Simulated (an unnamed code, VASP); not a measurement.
**Sr in VASP and in the unnamed code**

```
Sr
1.0
     0.00000    2.90289    2.90289
     2.90289    0.00000    2.90289
     2.90289    2.90289    0.00000
Sr
1
Direct
  0.00000 0.00000 0.00000
```

Alike in both runs: task single point; functional LDA; k mesh 9 × 9 × 9; occupations fermi-dirac, width 1 eV; no spin polarisation.

|  | VASP | unnamed code |
| --- | --- | --- |
| version | VASP 6.6.1 | unnamed code |
| potentials or method | VASP PAW LDA potentials, release 64 (Sr_sv), cutoff 500 eV | plane waves (420 eV) with PAW, scalar-relativistic |
| valence electrons in the cell | 10 | 10 |

```tsv
	VASP	unnamed code	unnamed code less VASP
pressure (GPa)	1.4	1.4	-0.01
```

LDA's correlation is that of Perdew and Zunger in VASP and of Perdew and Wang (1992) in the unnamed code.

Cost of the runs:

|  | VASP | unnamed code |
| --- | --- | --- |
| wall time | not given | 0.88 s |
| run on | 1 core | 2 threads |
| processor | AMD EPYC 7R13 (Zen 3) | Arm Neoverse V1 |
| launch command | `mpirun -np 1 vasp_std > vasp.out` | `dft run input.yaml --threads 2 --pin off --max-ram 5120MiB --backend cpu --events-out ev --progress --plain --runs-dir out` |

Each run was timed once on a shared host, so it is rough. A run may also have computed things that aren't shown. The unnamed code was a development build.
